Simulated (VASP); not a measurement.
A run of VASP 6.6.1:

The input INCAR:

```
ALGO     = Normal         # electronic algorithm
EDIFF    = 1E-6           # SCF threshold, eV
ENCUT    = 520            # plane-wave cutoff, eV
GGA      = PE             # functional
ISIF     = 2              # what is computed and relaxed
ISMEAR   = 0              # smearing method
ISPIN    = 2              # spin polarisation
LASPH    = T              # aspherical terms in the spheres
LCHARG   = F              # write CHGCAR
LMAXMIX  = 4              # l up to which the mixer works
LORBIT   = 11             # projections on sites
LREAL    = F              # projectors in reciprocal space
LWAVE    = F              # write WAVECAR
MAGMOM   = 4 4 1 0 0 0 0  # initial moments
NBANDS   = 45             # bands
NELM     = 150            # most SCF steps
PREC     = Accurate       # precision mode
SIGMA    = 0.15           # smearing width, eV
```

The input KPOINTS:

```
k-points
0
Gamma
  2 2 3
```

Contents of POSCAR:

```
Mn2RuSe4
1.0
    5.8103292480      0.0000000025      0.0000000000
   -2.9051646261      5.0318927318      0.0000000000
    0.0000000000      0.0000000000      4.6408914499
Mn Ru Se
2 1 4
Direct
    0.3333333333      0.6666666667      0.0000000000
    0.6666666667      0.3333333333      0.0000000000
    0.0000000000      0.0000000000      0.0000000000
    0.5006656424      0.0000000000      0.5000000000
    0.0000000000      0.5006656424      0.5000000000
    0.4993343576      0.4993343576      0.5000000000
    0.0000000000      0.0000000000      0.5000000000
```

Potentials or basis: VASP PAW PBE potentials, release 64 (Mn_pv, Ru_pv, Se).

Command:

```sh
$ cat potpaw_PBE.64/Mn_pv/POTCAR potpaw_PBE.64/Ru_pv/POTCAR potpaw_PBE.64/Se/POTCAR > POTCAR
$ mpirun -np 1 vasp_std > vasp.out
```

Hardware: 1 thread of Intel(R) Xeon(R) 6975P-C (Granite Rapids), on a shared host.

**Question.** How long does it take, and how much memory?

**Answer.** It took 52 s on 1 thread of Intel(R) Xeon(R) 6975P-C (Granite Rapids), with other jobs on the host, peak memory 0.35 GiB. Counts: scf iterations 17, k points 4.
